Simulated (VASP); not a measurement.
A run of VASP 6.6.1 is set up as follows.

Contents of INCAR:

```
SYSTEM = TaRu
PREC = Accurate
ENCUT = 500
EDIFF = 1E-6
ISMEAR = 0
SIGMA = 0.15
LREAL = .FALSE.
LASPH = .TRUE.
NELM = 120
ALGO = Normal
ISIF = 2
LWAVE = .FALSE.
LCHARG = .FALSE.
GGA = PS
NBANDS = 20
GGA_COMPAT = .FALSE.
```

KPOINTS

```
Automatic mesh
0
G
  16 16 14
  0 0 0
```

Contents of POSCAR:

```
TaRu
1.0
    3.0530000000      0.0000000000      0.0000000000
    0.0000000000      3.0530000000      0.0000000000
    0.0000000000      0.0000000000      3.3890000000
Ta Ru
1 1
Direct
    0.5144756547      0.4855243453      0.5000000000
    0.0000000000      0.0000000000      0.0000000000
```

Potentials or basis: VASP PAW PBE potentials, release 64 (Ta_pv, Ru_pv).

Launch:

```console
$ cat potpaw_PBE.64/Ta_pv/POTCAR potpaw_PBE.64/Ru_pv/POTCAR > POTCAR
$ mpirun -np 1 vasp_std > vasp.out
```

Predict the largest force.

0.320 eV/Å.

What does it give for the pressure?

-4.7 GPa.

Stress tensor (GPa, compression positive):
```
-5.28 -0.07  0.00
-0.07 -5.28  0.00
 0.00  0.00 -3.65
```

Caveat: the cell differs from its parent crystal (all Ta atoms moved +0.062 Å, as atom 1 along Cartesian [1 -1 0]); the PAW data sets were made with another functional, which shifts forces and pressure a little.

Run time: the PBEsol single point behind this (2 atoms in its input) took 3.2 min of wall time on one MPI rank of Intel Xeon 6975P-C. The host was shared, so the time is rough.
